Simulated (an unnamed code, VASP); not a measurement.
**HfH3: VASP beside the unnamed code**

```
Hf H
1.0
    -1.53625    1.49185    3.03231
     1.52635   -1.49723    3.03004
     1.54692    1.50789   -3.03502
Hf H
1 3
Direct
  0.02304 0.01665 0.01399
  0.81910 0.21681 0.53538
  0.30875 0.71192 0.58173
  0.50087 0.47136 0.98596
```

Alike in both runs: task single point; functional r2SCAN; k mesh 6 × 6 × 7; no spin polarisation.

|  | VASP | unnamed code |
| --- | --- | --- |
| version | VASP 6.6.1 | unnamed code |
| potentials or method | VASP PAW PBE potentials, release 64 (Hf_pv, H), cutoff 520 eV | plane waves, PAW |
| occupations | methfessel-paxton of order 1, width 0.1 eV | cold |
| valence electrons in the cell | 13 | 29 |

```csv
,VASP,unnamed code,unnamed code less VASP
pressure (GPa),2.7,3.9,+1.19
"traceless stress, the component that is largest in VASP (GPa)",5.12,5.11,-0.005
rms of the force components (eV/Å),0.540,0.541,+0.0006
```

VASP's potentials were made for PBE, not for r2SCAN. Atom by atom the forces differ by 0.005 eV/Å (rms over components). VASP's potentials hold 13 valence electrons a cell and the unnamed code's 29, so a difference there can come from the potentials and not from the codes. The unnamed code's warnings: stress scf threshold loose.

The k mesh is coarse, so the values compare programs but aren't converged. Neither program's run includes spin-orbit coupling.
